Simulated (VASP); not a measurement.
Input of a VASP 6.6.1 run:

The input INCAR:

```
PREC     = Accurate       # precision mode
ENCUT    = 500            # plane-wave cutoff, eV
EDIFF    = 1E-6           # SCF threshold, eV
ISMEAR   = 0              # smearing method
SIGMA    = 0.05           # smearing width, eV
LREAL    = F              # projectors in reciprocal space
LASPH    = T              # aspherical terms in the spheres
NELM     = 120            # most SCF steps
ALGO     = Normal         # electronic algorithm
ISIF     = 2              # what is computed and relaxed
LWAVE    = F              # write WAVECAR
LCHARG   = F              # write CHGCAR
GGA      = CA             # functional
NBANDS   = 22             # bands
GGA_COMPAT= F
```

Contents of KPOINTS:

```
regular mesh
0
Gamma
  4 4 4
```

The input POSCAR:

```
InSb3
1.0
    4.8063670000      0.0000000000      0.0000000000
    0.0000000000      4.8063670000      0.0000000000
    0.0000000000      0.0000000000      4.8063670000
Sb In
3 1
Direct
    0.5105020000      0.4886910000     -0.0062530000
    0.0002960000      0.5084560000      0.5041920000
    0.5009570000     -0.0012920000      0.5004910000
   -0.0042560000     -0.0027610000      0.0041050000
```

Potentials or basis: VASP PAW LDA potentials, release 64 (Sb, In_d).

Command:

```sh
$ cat potpaw_LDA.64/Sb/POTCAR potpaw_LDA.64/In_d/POTCAR > POTCAR
$ mpirun -np 1 vasp_std > vasp.out
```

(1) Predict the largest force.

(2) Estimate the pressure.

(3) Predict the band gap on the k mesh.

Results:

(1) 0.060 eV/Å.

(2) -3.5 GPa.

(3) zero (bands 14 and 15 overlap by 4.47 eV).

Caveat: the cell stands under tension; spin-orbit coupling is left out, which moves the levels of the heavy elements.

The LDA single point behind this (4 atoms in its input) took 37 s of wall time on one MPI rank of Intel Xeon 8481C. The host was shared, so the time is rough.
